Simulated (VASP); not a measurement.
# Si (a cell with a defect) in VASP: relaxation of the atoms with LDA

Aim: the relaxation of the atoms of Si (a cell with a defect) with LDA.

Program: VASP 6.6.1. These are calculated values, not measurements. Logs are shortened: lines on timing, memory, paths and dates and some standing lists are left out, and cuts for length are marked.

**1. The cell of the first run**

The cell holds a defect, 31 atoms: a = 9.356 Å, b = 9.356 Å, c = 9.356 Å, α = 109.47°, β = 109.47°, γ = 109.47°.

**2. Relaxation of the atoms, LDA (atoms taken out)**

Input file INCAR:

```
PREC = Accurate
ENCUT = 450
EDIFF = 1E-7
ISMEAR = 0
SIGMA = 0.02
LREAL = Auto
LASPH = True
NELM = 120
ALGO = Normal
ISIF = 2
LWAVE = False
LCHARG = False
IBRION = 2
NSW = 80
EDIFFG = -0.02
NELECT = 122.0
GGA_COMPAT = False
NELMIN = 4
```

Input file KPOINTS:

```
Automatic mesh
0
Gamma
  2 2 2
  0.5 0.5 0.5
```

Input file POSCAR:

```
Si
1.0
   -5.4019422754     -5.4019422754      5.4019422754
    5.4019422754     -5.4019422754     -5.4019422754
    5.4019422754      5.4019422754      5.4019422754
Si
31
Direct
    0.2500000000      0.7500000000      0.7500000000
    0.0000000000      0.7500000000      0.0000000000
    0.5000000000      0.5000000000      0.7500000000
    0.2500000000      0.5000000000      0.0000000000
    0.0000000000      0.5000000000      0.2500000000
    0.7500000000      0.7500000000      0.2500000000
    0.5000000000      0.7500000000      0.5000000000
    0.0000000000      0.0000000000      0.7500000000
    0.7500000000      0.2500000000      0.7500000000
    0.5000000000      0.2500000000      0.0000000000
    0.2500000000      0.2500000000      0.2500000000
    0.0000000000      0.2500000000      0.5000000000
    0.7500000000      0.5000000000      0.5000000000
    0.7500000000      0.0000000000      0.0000000000
    0.5000000000      0.0000000000      0.2500000000
    0.2500000000      0.0000000000      0.5000000000
    0.0000000000      0.7500000000      0.7500000000
    0.5000000000      0.5000000000      0.5000000000
    0.2500000000      0.5000000000      0.7500000000
    0.0000000000      0.5000000000      0.0000000000
    0.7500000000      0.7500000000      0.0000000000
    0.5000000000      0.7500000000      0.2500000000
    0.0000000000      0.0000000000      0.5000000000
    0.7500000000      0.2500000000      0.5000000000
    0.5000000000      0.2500000000      0.7500000000
    0.2500000000      0.2500000000      0.0000000000
    0.0000000000      0.2500000000      0.2500000000
    0.7500000000      0.5000000000      0.2500000000
    0.7500000000      0.0000000000      0.7500000000
    0.5000000000      0.0000000000      0.0000000000
    0.2500000000      0.0000000000      0.2500000000
```

Potentials or basis: VASP PAW LDA potentials, release 64 (Si).

The run is started by

```
$ cat potpaw_LDA.64/Si/POTCAR > POTCAR
$ mpirun -np 1 vasp_std > vasp.out
```

OUTCAR:

```text
PREC = Accurate
   ENCUT = 450
   EDIFF = 1E-7
   ISMEAR = 0
   LREAL = Auto
   LASPH = True
   NELM = 120
   ISIF = 2
   IBRION = 2
   NSW = 80
   EDIFFG = -0.02
   NELECT = 122.0
   NELMIN = 4

 ion  position               nearest neighbor table
   1  0.250  0.750  0.750-  17 2.34  19 2.34  30 2.34
   2  0.000  0.750  0.000-  17 2.34  20 2.34  21 2.34  31 2.34
   3  0.500  0.500  0.750-  18 2.34  19 2.34  21 2.34  25 2.34
   4  0.250  0.500  0.000-  19 2.34  20 2.34  22 2.34  26 2.34
   5  0.000  0.500  0.250-  20 2.34  27 2.34  28 2.34
   6  0.750  0.750  0.250-  21 2.34  22 2.34  23 2.34  28 2.34
   7  0.500  0.750  0.500-  18 2.34  22 2.34  29 2.34
   8  0.000  0.000  0.750-  17 2.34  23 2.34  26 2.34  29 2.34
   9  0.750  0.250  0.750-  20 2.34  24 2.34  25 2.34  29 2.34
  10  0.500  0.250  0.000-  25 2.34  26 2.34  28 2.34  30 2.34
  11  0.250  0.250  0.250-  18 2.34  26 2.34  27 2.34  31 2.34
  12  0.000  0.250  0.500-  19 2.34  23 2.34  24 2.34  27 2.34
  13  0.750  0.500  0.500-  17 2.34  18 2.34  24 2.34  28 2.34
  14  0.750  0.000  0.000-  21 2.34  27 2.34  29 2.34  30 2.34
  15  0.500  0.000  0.250-  22 2.34  24 2.34  30 2.34  31 2.34
  16  0.250  0.000  0.500-  23 2.34  25 2.34  31 2.34
  17  0.000  0.750  0.750-   1 2.34   2 2.34   8 2.34  13 2.34
  18  0.500  0.500  0.500-   3 2.34   7 2.34  11 2.34  13 2.34
  19  0.250  0.500  0.750-   1 2.34   3 2.34   4 2.34  12 2.34
  20  0.000  0.500  0.000-   2 2.34   4 2.34   5 2.34   9 2.34
  21  0.750  0.750  0.000-   2 2.34   3 2.34   6 2.34  14 2.34
  22  0.500  0.750  0.250-   4 2.34   6 2.34   7 2.34  15 2.34
  23  0.000  0.000  0.500-   6 2.34   8 2.34  12 2.34  16 2.34
  24  0.750  0.250  0.500-   9 2.34  12 2.34  13 2.34  15 2.34
  25  0.500  0.250  0.750-   3 2.34   9 2.34  10 2.34  16 2.34
  26  0.250  0.250  0.000-   4 2.34   8 2.34  10 2.34  11 2.34
  27  0.000  0.250  0.250-   5 2.34  11 2.34  12 2.34  14 2.34
  28  0.750  0.500  0.250-   5 2.34   6 2.34  10 2.34  13 2.34
  29  0.750  0.000  0.750-   7 2.34   8 2.34   9 2.34  14 2.34
  30  0.500  0.000  0.000-   1 2.34  10 2.34  14 2.34  15 2.34
  31  0.250  0.000  0.250-   2 2.34  11 2.34  15 2.34  16 2.34

  LATTYP: Found a body centered cubic cell.
 ALAT       =    10.8038845508

  Lattice vectors:

 A1 = (  -5.4019422754,  -5.4019422754,   5.4019422754)
 A2 = (   5.4019422754,  -5.4019422754,  -5.4019422754)
 A3 = (   5.4019422754,   5.4019422754,   5.4019422754)

Analysis of symmetry for initial positions (statically):
=====================================================================
 Subroutine PRICEL returns:
 Original cell was already a primitive cell.

 Routine SETGRP: Setting up the symmetry group for a
 body centered cubic supercell.

 Subroutine GETGRP returns: Found 24 space group operations
 (whereof  4 operations were pure point group operations)
 out of a pool of 48 trial point group operations.

The static configuration has the point symmetry S_4 .
 The point group associated with its full space group is T_d .

Analysis of symmetry for dynamics (positions and initial velocities):
=====================================================================
 Subroutine PRICEL returns:
 Original cell was already a primitive cell.

 Routine SETGRP: Setting up the symmetry group for a
 body centered cubic supercell.

 Subroutine GETGRP returns: Found 24 space group operations
 (whereof  4 operations were pure point group operations)
 out of a pool of 48 trial point group operations.

The dynamic configuration has the point symmetry S_4 .
 The point group associated with its full space group is T_d .

 Subroutine INISYM returns: Found 24 space group operations
 (whereof  4 operations are pure point group operations),
 and found     1 'primitive' translations

----------------------------------------------------------------------------------------

                                     Primitive cell

  volume of cell :     630.5359

  direct lattice vectors                    reciprocal lattice vectors
    -5.401942275 -5.401942275  5.401942275     0.000000000 -0.092559301  0.092559301
     5.401942275 -5.401942275 -5.401942275     0.092559301 -0.092559301  0.000000000
     5.401942275  5.401942275  5.401942275     0.092559301  0.000000000  0.092559301

  length of vectors
     9.356438481  9.356438481  9.356438481     0.130898619  0.130898619  0.130898619

  position of ions in fractional coordinates (direct lattice)
     0.250000000  0.750000000  0.750000000
     0.000000000  0.750000000  0.000000000
[... 94 lines left out ...]
   k-points           NKPTS =      2   k-points in BZ     NKDIM =      2   number of bands    NBANDS=     77
   number of dos      NEDOS =    301   number of ions     NIONS =     31
   total plane-waves  NPLWV = 343000
   dimension x,y,z NGX =    70 NGY =   70 NGZ =   70
   dimension x,y,z NGXF=   140 NGYF=  140 NGZF=  140
   ions per type =              31
   NGX,Y,Z   is equivalent  to a cutoff of  12.44, 12.44, 12.44 a.u.
   NGXF,Y,Z  is equivalent  to a cutoff of  24.88, 24.88, 24.88 a.u.
 SYSTEM =  unknown system
   PREC   = accura    normal or accurate (medium, high low for compatibility)
   ISTART =      0    job   : 0-new  1-cont  2-samecut
   ICHARG =      2    charge: 1-file 2-atom 10-const
   ISPIN  =      1    spin polarized calculation?
   LNONCOLLINEAR =      F non collinear calculations
   LSORBIT =      F    spin-orbit coupling
   LASPH  =      T    aspherical Exc in radial PAW
   ENCUT  =  450.0 eV  33.07 Ry    5.75 a.u.  16.18 16.18 16.18*2*pi/ulx,y,z
   NELM   =    120;   NELMIN=  4; NELMDL= -5     # of ELM steps
   EDIFF  = 0.1E-06   stopping-criterion for ELM
   LREAL  =      T    real-space projection
   EDIFFG = -.2E-01   stopping-criterion for IOM
   NSW    =     80    number of steps for IOM
   IBRION =      2    ionic relax: 0-MD 1-quasi-New 2-CG
   NFREE  =      1    steps in history (QN), initial steepest desc. (CG)
   ISIF   =      2    stress and relaxation
   ISYM   =      2    0-nonsym 1-usesym 2-fastsym
   POTIM  = 0.5000    time-step for ionic-motion
   TEBEG  =    0.0;   TEEND  =   0.0 temperature during run
   PSTRESS=    0.0 pullay stress
   NELECT =     122.0000    total number of electrons
   NUPDOWN=      -1.0000    fix difference up-down
   EMIN   =  10.00;   EMAX   =-10.00  energy-range for DOS
   EFERMI =   0.00;   METHOD = LEGACY
   ISMEAR =     0;   SIGMA  =   0.02  broadening in eV -4-tet -1-fermi 0-gaus
   EFERMI_NEDOS =   21; number of points for ismear=-14 and -15
   IALGO  =     38    algorithm
   IMIX   =      4    mixing-type and parameters
     AMIX     =   0.40;   BMIX     =  1.00
     AMIX_MAG =   1.60;   BMIX_MAG =  1.00
  volume/ion in A,a.u.               =      20.34       137.26
  Fermi-wavevector in a.u.,A,eV,Ry     =   0.946873  1.789330 12.198542  0.896568
  Thomas-Fermi vector in A             =   2.074912
   LORBIT       =      0    0 simple, 1 ext, 2 COOP (PROOUT), +10 PAW based schemes
   GGA     = CA    functional components
   LHFCALC =     F    Hartree Fock is set to
   AEXX    =    0.0000 exact exchange contribution
   IVDW    =     0    specifies the selected vdW correction
   LEPSILON=     F    determine dielectric tensor
   LRPA    =     F    only Hartree local field effects (RPA)
 conjugate gradient relaxation of ions
 non-spin polarized calculation
 Gauss-broadening in eV      SIGMA  =   0.02
  energy-cutoff  :      450.00
  volume of cell :      630.54
 maximum number of plane-waves:     13700
 NGX is ok and might be reduce to    70

--------------------------------------- Ionic step        1  -------------------------------------------

 number of electron     121.9999985 magnetization

 Free energy of the ion-electron system (eV)
  ---------------------------------------------------
  ext. energy  EPLUGINS =         0.00000000
  ---------------------------------------------------
  free energy    TOTEN  =      -191.89580463 eV

  energy without entropy =     -191.89580463  energy(sigma->0) =     -191.89580463

------------------------ aborting loop because EDIFF is reached ----------------------------------------

  FORCE on cell =-STRESS in cart. coord.  units (eV):
  Direction    XX          YY          ZZ          XY          YZ          ZX
  --------------------------------------------------------------------------------------
  -------------------------------------------------------------------------------------
  Total      -22.9855463    -22.9855463    -22.9855463     -0.0000000      0.0000000      0.0000000
  in kB      -58.4057498    -58.4057498    -58.4057498     -0.0000000      0.0000000      0.0000000
  external PRESSURE =     -58.4057498 kB  Pullay stress =       0.0000000 kB
[... 176 lines left out ...]
  FREE ENERGIE OF THE ION-ELECTRON SYSTEM (eV)
  ---------------------------------------------------
  free  energy   TOTEN  =      -191.9840211453 eV

  energy  without entropy=     -191.9840211453  energy(sigma->0) =     -191.98402115

[... ionic steps 4 to 9 ...]

--------------------------------------- Ionic step       10  -------------------------------------------

 number of electron     121.9999996 magnetization

------------------------ aborting loop because EDIFF is reached ----------------------------------------
[... 125 lines left out ...]
--------------------------------------- Ionic step       12  -------------------------------------------

 number of electron     121.9999996 magnetization

 Free energy of the ion-electron system (eV)
  ---------------------------------------------------
  ext. energy  EPLUGINS =         0.00000000
  ---------------------------------------------------
  free energy    TOTEN  =      -192.01643422 eV

  energy without entropy =     -192.01643422  energy(sigma->0) =     -192.01643422

 E-fermi :   4.9991     XC(G=0):  -9.4875

 val. band max:        4.8643482637   @ k =   0.2500   0.2500   0.2500
 cond. band min:       5.5112461789   @ k =  -0.2500   0.2500   0.2500
 fundamental gap:      0.6468979152
 Fermi energy:         4.9991268086

 k-point     1 :       0.2500    0.2500    0.2500
  band No.  band energies     occupation
      1      -5.5978      2.00000
      2      -5.5978      2.00000
      3      -5.5978      2.00000
      4      -5.3326      2.00000
      5      -3.6642      2.00000
      6      -3.6642      2.00000
[... 65 lines left out ...]
     72       7.3180      0.00000
     73       7.3180      0.00000

 k-point     2 :      -0.2500    0.2500    0.2500
  band No.  band energies     occupation
      1      -6.0689      2.00000
      2      -5.0809      2.00000
      3      -5.0809      2.00000
      4      -5.0408      2.00000
      5      -4.8165      2.00000
      6      -4.2379      2.00000
[... 65 lines left out ...]
     72       7.9608      0.00000
     73       7.9608      0.00000
 [bands above 73 left out]

------------------------ aborting loop because EDIFF is reached ----------------------------------------

  FORCE on cell =-STRESS in cart. coord.  units (eV):
  Direction    XX          YY          ZZ          XY          YZ          ZX
  --------------------------------------------------------------------------------------
  -------------------------------------------------------------------------------------
  Total      -22.0435217    -22.0435217    -22.0435217     -0.0000000      0.0000000     -0.0000000
  in kB      -56.0120868    -56.0120868    -56.0120868     -0.0000000      0.0000000     -0.0000000
  external PRESSURE =     -56.0120868 kB  Pullay stress =       0.0000000 kB
[... 46 lines left out ...]
  FREE ENERGIE OF THE ION-ELECTRON SYSTEM (eV)
  ---------------------------------------------------
  free  energy   TOTEN  =      -192.0164342180 eV

  energy  without entropy=     -192.0164342180  energy(sigma->0) =     -192.01643422

 reached required accuracy - stopping structural energy minimisation
```

Wall time 15 min (1 thread of Intel Xeon Platinum 8259CL at 2.50GHz (Skylake/Cascade Lake), shared host); peak memory 0.49 GiB.

What came out:

- Free energy: -192.0164 eV
- Energy gained by relaxing: 3.9 meV/atom
- Ionic steps: 12
- Largest force after relaxing: 0.020 eV/Å

Forces in eV/Å, atoms in the order of the input:
```
Si   0.011  0.011  0.011
Si   0.009  0.009 -0.001
Si   0.009 -0.009  0.001
Si  -0.001  0.009  0.009
Si  -0.011  0.011 -0.011
Si  -0.009 -0.009 -0.001
Si  -0.011 -0.011  0.011
Si   0.001 -0.009  0.009
Si  -0.009 -0.001 -0.009
Si   0.001  0.009 -0.009
Si  -0.001 -0.009 -0.009
Si   0.009  0.001 -0.009
Si  -0.009  0.001  0.009
Si  -0.009  0.009  0.001
Si   0.009 -0.001  0.009
Si   0.011 -0.011 -0.011
Si  -0.005 -0.005  0.005
Si   0.005 -0.005 -0.005
Si   0.005 -0.005 -0.005
Si   0.005  0.005  0.005
Si   0.000  0.000  0.000
Si   0.005  0.005  0.005
Si  -0.005 -0.005  0.005
Si   0.000  0.000  0.000
Si  -0.005  0.005 -0.005
Si   0.000  0.000  0.000
Si   0.005 -0.005 -0.005
Si  -0.005 -0.005  0.005
Si  -0.005  0.005 -0.005
Si  -0.005  0.005 -0.005
Si   0.005  0.005  0.005
```

The path:
| step | energy change (eV) | largest force (eV/Å) | pressure (GPa) |
| --- | --- | --- | --- |
| 1 | 0.0000 | 0.4781 | -5.84 |
| 2 | -0.0876 | 0.1486 | -5.76 |
| 3 | -0.0882 | 0.1183 | -5.77 |
| 4 | -0.0987 | 0.0931 | -5.75 |
| 5 | -0.1128 | 0.0651 | -5.68 |
| 6 | -0.1132 | 0.0746 | -5.66 |
| 7 | -0.1194 | 0.0291 | -5.65 |
| 8 | -0.1199 | 0.0248 | -5.64 |
| 9 | -0.1199 | 0.0243 | -5.64 |
| 10 | -0.1203 | 0.0236 | -5.63 |
| 11 | -0.1204 | 0.0244 | -5.62 |
| 12 | -0.1206 | 0.0196 | -5.60 |

Final structure:
```
Si
1.0
    -5.40194   -5.40194    5.40194
     5.40194   -5.40194   -5.40194
     5.40194    5.40194    5.40194
Si
31
Direct
  0.25000 0.75000 0.75482
  0.00013 0.75000 0.99845
  0.49987 0.49832 0.74987
  0.25000 0.50013 0.99845
  0.99518 0.49518 0.24518
  0.74845 0.75000 0.25013
  0.50482 0.75000 0.50000
  0.99832 0.99987 0.74987
  0.75155 0.25155 0.75168
  0.50168 0.25155 0.00155
  0.25000 0.24845 0.25013
  0.00013 0.24845 0.50000
  0.74845 0.50013 0.50000
  0.75155 0.00168 0.00155
  0.49987 0.99987 0.24832
  0.25000 0.00482 0.50000
  0.99728 0.75000 0.74525
  0.49525 0.49728 0.50000
  0.25000 0.49728 0.74525
  0.00475 0.50475 0.00203
  0.75000 0.75000 0.00000
  0.49525 0.75000 0.24728
  0.99728 0.99525 0.50000
  0.75000 0.25000 0.50000
  0.50272 0.24797 0.75272
  0.25000 0.25000 0.00000
  0.00475 0.25203 0.25475
  0.75203 0.50475 0.25475
  0.74797 0.00272 0.75272
  0.50272 0.00272 0.99797
  0.25000 0.99525 0.24728
```

Levels at points of the mesh, in eV from the Fermi level:
```csv
k point,band 57,band 58,band 59,band 60,band 61,band 62,band 63,band 64,band 65,band 66
"(0.25, 0.25, 0.25)",-0.16,-0.16,-0.13,-0.13,-0.13,1.04,1.04,1.04,2.09,2.09
```

Caveat: the cell carries a net charge on a neutralising background, which shifts energy and pressure; the cell differs from its parent crystal (atoms taken out); the cell is charged against a uniform background, so pressure and absolute levels hang on convention.
